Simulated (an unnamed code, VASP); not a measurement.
## Two plane-wave programs on ZrS2

```
Zr S
1.0
     3.69396   -0.05339    0.02850
    -1.89321    3.28402    0.01286
     0.04663    0.05123    6.00620
Zr S
1 2
Direct
  0.95336 0.98053 0.99040
  0.71437 0.35863 0.77714
  0.35921 0.64274 0.24512
```

Alike in both runs: task single point; functional PBE; k mesh 4 × 4 × 2; no spin polarisation.

```csv
,VASP,unnamed code
version,VASP 6.6.1,unnamed code
potentials or method,"VASP PAW PBE potentials, release 64 (Zr_sv, S), cutoff 500 eV","plane waves, PAW"
occupations,"gaussian, width 0.01 eV",fixed
valence electrons in the cell,24,24
```

```csv
,VASP,unnamed code,unnamed code less VASP
pressure (GPa),3.0,3.1,+0.03
"traceless stress, the component that is largest in VASP (GPa)",1.45,1.42,-0.026
rms of the force components (eV/Å),0.775,0.773,-0.0023
```

Atom by atom the forces differ by 0.004 eV/Å (rms over components). The unnamed code's warnings: stress scf threshold loose.

The k mesh is coarse, so the values compare programs but aren't converged.
